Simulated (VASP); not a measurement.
A run of VASP 6.6.1 is set up as follows.

INCAR

```
  PREC = Accurate
  ENCUT = 500
  EDIFF = 1E-7
  ISMEAR = 0
  SIGMA = 0.02
  LREAL = False
  LASPH = True
  NELM = 120
  ALGO = Normal
  ISIF = 4
  LWAVE = False
  LCHARG = False
  GGA = PE
  IVDW = 12
  IBRION = 2
  NSW = 50
  EDIFFG = -0.01
  GGA_COMPAT = False
  NELMIN = 4
  KPAR = 4
```

The input KPOINTS:

```
regular mesh
0
Gamma
  4 8 6
```

File POSCAR:

```
GeS
1.0
   10.8971167798      0.0000000000      0.0000000000
    0.0000000000      3.7225167282      0.0000000000
    0.0000000000      0.0000000000      4.4651366064
Ge S
4 4
Direct
    0.1261953975      0.2500000000      0.1371003244
    0.3738046025      0.7500000000      0.6371003244
    0.6261953975      0.2500000000      0.3628996756
    0.8738046025      0.7500000000      0.8628996756
    0.8477121151      0.2500000000      0.4974459453
    0.6522878849      0.7500000000     -0.0025540547
    0.3477121151      0.2500000000      1.0025540547
    0.1522878849      0.7500000000      0.5025540547
```

Potentials or basis: VASP PAW PBE potentials, release 64 (Ge_d, S).

Run with:

```bash
$ cat potpaw_PBE.64/Ge_d/POTCAR potpaw_PBE.64/S/POTCAR > POTCAR
$ mpirun -np 4 vasp_std > vasp.out
```

**Question.** Predict the band gap on the k mesh.

**Answer.** 1.28 eV.

**Question.** Estimate the dispersion energy per atom.

**Answer.** -0.316 eV.

Final structure:
```xyz
8
Lattice="10.9499 0.0000 0.0000 0.0000 3.6724 0.0000 0.0000 0.0000 4.5042" Properties=species:S:1:pos:R:3 pbc="T T T"
Ge    1.4045    0.9181    0.6303
Ge    4.0704    2.7543    2.8824
Ge    6.8795    0.9181    1.6218
Ge    9.5454    2.7543    3.8739
S     9.2631    0.9181    2.2537
S     7.1617    2.7543    0.0016
S     3.7882    0.9181    4.5026
S     1.6868    2.7543    2.2505
```

A k mesh can miss the band edges.

The PBE+D3(BJ) cell relaxation behind this (8 atoms in its input) took 6.8 min of wall time on 4 MPI ranks of Intel Xeon 6975P-C (Granite Rapids). The host was shared with other jobs.
